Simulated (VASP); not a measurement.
Wanted: the native input for a VASP 6.6.1 run.

```yaml
Task: single point
Functional: PBEsol
Potentials_or_basis: VASP PAW PBE potentials, release 64 (W_sv, S)
Cutoff: 400 eV
k_mesh: 6 × 6 × 1
Occupations: methfessel-paxton, width 0.001 eV
Spin: no spin polarisation
Dipole_correction: yes
Further_INCAR_settings: ALGO = Normal; EDIFF = 1e-06; NBANDS = 20; NELMDL = -8
```

The structure of WS2 lies in POSCAR:

```
WS2
1.0
    3.2318841505      0.0000000000      0.0000000000
   -1.6159420752      2.7988937764      0.0000000000
    0.0000000000      0.0000000000     30.3448279144
W S
1 2
Direct
    0.0000000000      0.0000000000      0.2965909059
    0.3333333333      0.6666666667      0.3474124203
    0.6666666667      0.3333333333      0.2457693915
```

These files were run (other wordings do the same):

INCAR

```
PREC = Accurate ; ENCUT = 400
EDIFF = 1E-6 ; ISMEAR = 1
SIGMA = 0.001 ; LREAL = False
LASPH = True ; NELM = 120
ALGO = Normal ; ISIF = 2
LWAVE = False ; LCHARG = False
LDIPOL = True ; IDIPOL = 3
DIPOL = 0.5 0.5 0.297 ; GGA = PS
NBANDS = 20 ; GGA_COMPAT = False
NELMDL = -8
```

KPOINTS

```
Automatic mesh
0
Gamma
  6 6 1
```

Potentials or basis: VASP PAW PBE potentials, release 64 (W_sv, S).

The run is started by

```sh
$ cat potpaw_PBE.64/W_sv/POTCAR potpaw_PBE.64/S/POTCAR > POTCAR
$ mpirun -np 1 vasp_std > vasp.out
```

It gave:

* Largest force: 0.008 eV/Å
* Band gap on the k mesh: zero (bands 13 and 14 overlap by 1.29 eV)

Caveat: the k points lie up to 0.37 Å⁻¹ apart, too coarse for converged energies and pressures of a metal; the PAW data sets were made with another functional, which shifts forces and pressure a little; spin-orbit coupling is left out, which moves the levels of the heavy elements.

Run time: 65 s on 1 thread of Intel(R) Xeon(R) Processor (Emerald Rapids) (shared host), peak memory 0.33 GiB.
